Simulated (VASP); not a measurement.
Wanted: the native input for a VASP 6.6.1 run.

| Property | Result |
| --- | --- |
| Task | single point |
| Functional | PBE |
| Potentials or basis | VASP PAW PBE potentials, release 64 (Si, O) |
| Cutoff | 520 eV |
| k mesh | 2 × 2 × 2 |
| Occupations | fermi-dirac, width 0.02 eV |
| Spin | collinear spin, zero start |
| Starting moments | [0.0, 0.0, 0.0, 0.0, 0.0, 0.0, 0.0, 0.0, 0.0, 0.0, 0.0, 0.0, 0.0, 0.0, 0.0, 0.0, 0.0] μB |
| Dipole correction | no |
| Further INCAR settings | LREAL = Auto; ALGO = Normal; EDIFF = 1e-07; NBANDS = 53 |

The structure of Si16O (a cell with a defect) lies in POSCAR:

```
Si16O
1.0
    0.0000000000      5.4300000000      5.4300000000
    5.4300000000      0.0000000000      5.4300000000
    5.4300000000      5.4300000000      0.0000000000
Si O
16 1
Direct
    0.0291068140      0.0036372007     -0.0164732965
    0.1565837937      0.1698250460      0.0843186004
   -0.0470257827      0.0122375691      0.4436003683
   -0.0195027624      0.1430570902      0.6516758748
    0.0194014733      0.5150184162     -0.0865101289
    0.0941896869      0.6298066298      0.0895856354
   -0.0559944751      0.5115377532      0.4691252302
    0.1485174954      0.6108931860      0.5730662983
    0.5349539595     -0.0120073665     -0.0223020258
    0.6342909761      0.1285267035      0.1191160221
    0.3661878453      0.0053591160      0.4916022099
    0.5881860037      0.0855709024      0.5973941068
    0.4717679558      0.4934254144      0.0412154696
    0.6501012891      0.6166574586      0.1305432781
    0.5339134438      0.4638950276      0.5044843462
    0.5989502762      0.6675322284      0.6029465930
    0.1812707182      0.8290976059      0.4226703499
```

These files were run (other wordings do the same):

INCAR

```
SYSTEM = Si16O
PREC     = Accurate       ! precision mode
ENCUT    = 520            ! plane-wave cutoff, eV
EDIFF    = 1E-7           ! SCF threshold, eV
ISMEAR   = -1             ! smearing method
SIGMA    = 0.02           ! smearing width, eV
LREAL    = Auto         
LASPH    = .True.         ! aspherical terms in the spheres
NELM     = 150            ! most SCF steps
ALGO     = Normal         ! electronic algorithm
ISIF     = 2              ! what is computed and relaxed
LWAVE    = .False.        ! write WAVECAR
LCHARG   = .True.         ! write CHGCAR
ISPIN    = 2              ! spin polarisation
MAGMOM   = 0 0 0 0 0 0 0 0 0 0 0 0 0 0 0 0 0 ! initial moments
LORBIT   = 11             ! projections on sites
GGA      = PE             ! functional
LELF     = .True.         ! ELF
LVHAR    = .True.       
NBANDS   = 53             ! bands
```

KPOINTS

```
Automatic mesh
0
Gamma
  2 2 2
  0 0 0
```

Potentials or basis: VASP PAW PBE potentials, release 64 (Si, O).

Command:

```bash
$ cat potpaw_PBE.64/Si/POTCAR potpaw_PBE.64/O/POTCAR > POTCAR
$ mpirun -np 1 vasp_std > vasp.out
```

It gave:

```
Pressure                                              : 3.2 GPa
Largest force                                         : 6.160 eV/Å
Band gap on the k mesh                                : 0.22 eV
Net moment                                            : 0.00 μB per cell
Valence electrons inside the program's atomic spheres : Si 1.63, 1.68, 1.66, 1.78, 1.65, 1.67, 1.75, 1.62, 1.61 (each value once); O 5.28
```

Caveat: the k points lie up to 0.50 Å⁻¹ apart.

It took 7.4 min on 1 thread of Intel(R) Xeon(R) 6975P-C (Granite Rapids) (shared host), peak memory 0.71 GiB.
